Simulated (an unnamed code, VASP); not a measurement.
**One calculation of VN, two programs**

Contents of INCAR:

```
SYSTEM = VN
PREC = Accurate ; ENCUT = 520
EDIFF = 1E-6 ; ISMEAR = 0
SIGMA = 0.1 ; LREAL = .False.
LASPH = .True. ; NELM = 100
ALGO = Normal ; ISIF = 2
LWAVE = .False. ; LCHARG = .False.
LDIPOL = .True. ; IDIPOL = 3
DIPOL = 0.5 0.5 0.500 ; GGA = PS
NBANDS = 56
```

Contents of KPOINTS:

```
regular mesh
0
Gamma
  15 15 1
  0 0 0
```

POSCAR

```
VN
1.0
    2.7103489753      0.0000000000      0.0000000000
   -1.3551744877      2.3472310657      0.0000000000
    0.0000000000      0.0000000000     26.7961333239
N V
5 5
Direct
    0.3333333333      0.6666666667      0.2798911287
    0.3333333333      0.6666666667      0.3777172937
    0.3333333333      0.6666666667      0.4755434587
    0.3333333333      0.6666666667      0.5733696238
    0.3333333333      0.6666666667      0.6711957888
    0.6666666667      0.3333333333      0.3288042112
    0.6666666667      0.3333333333      0.4266303762
    0.6666666667      0.3333333333      0.5244565413
    0.6666666667      0.3333333333      0.6222827063
    0.6666666667      0.3333333333      0.7201088713
```

Input for the unnamed code:

```yaml
crystal:
  lattice:
    - [2.7103489753, 0.0, 0.0]
    - [-1.3551744877, 2.3472310657, 0.0]
    - [0.0, 0.0, 26.7961333239]
  atoms:
    - { symbol: "N", position: [0.3333333333, 0.6666666667, 0.2798911287] }
    - { symbol: V, position: [0.6666666667, 0.3333333333, 0.3288042112] }
    - { symbol: "N", position: [0.3333333333, 0.6666666667, 0.3777172937] }
    - { symbol: V, position: [0.6666666667, 0.3333333333, 0.4266303762] }
    - { symbol: "N", position: [0.3333333333, 0.6666666667, 0.4755434587] }
    - { symbol: V, position: [0.6666666667, 0.3333333333, 0.5244565413] }
    - { symbol: "N", position: [0.3333333333, 0.6666666667, 0.5733696238] }
    - { symbol: V, position: [0.6666666667, 0.3333333333, 0.6222827063] }
    - { symbol: "N", position: [0.3333333333, 0.6666666667, 0.6711957888] }
    - { symbol: V, position: [0.6666666667, 0.3333333333, 0.7201088713] }
basis:
  ecutwfc: 420
kpoints:
  mp_grid: { grid: [15, 15, 1] }
hamiltonian:
  xc: pbesol
scf:
  occupations: { method: gaussian, width: 0.1 }
output:
  forces: true
  stress: true
  eigenvalues: true
  write_density: true
  write_potential: true
  elf: true
  volumetric_format: npy
efield:
  axis: 3
  dipole_correction: true
  ramp_width: 0.04
```

Alike in both runs: task single point; functional PBEsol; k mesh 15 × 15 × 1; occupations gaussian, width 0.1 eV; no spin polarisation.

|  | VASP | unnamed code |
| --- | --- | --- |
| version | VASP 6.6.1 | unnamed code |
| potentials or method | VASP PAW PBE potentials, release 64 (N, V_sv), cutoff 520 eV | scalar-relativistic, plane waves, PAW |
| valence electrons in the cell | 90 | 90 |

VASP gave:

* gap on the k mesh at the Fermi level (eV): none
* rms of the force components (eV/Å): 1.451

Estimate the unnamed code's values.

gap on the k mesh at the Fermi level (eV): none; rms of the force components (eV/Å): 1.458.

VASP's potentials were made for PBE, not for PBEsol. A gap of «none» marks a metal or a gap that the smearing closes. The unnamed code's warnings: xc potential rough in thin density.

Cost of the runs:

- unnamed code: 91 s of wall time on 1 thread of an Intel Xeon at 2.5 GHz (Skylake/Cascade Lake), started by `dft run input.yaml --threads 1 --pin off --max-ram 2560MiB --backend cpu --events-out ev --progress --plain --runs-dir out`.

Each run was timed once on a shared host, so it is rough. A run may also have computed things that aren't shown. The unnamed code was a development build. These times show the scale of the cost.
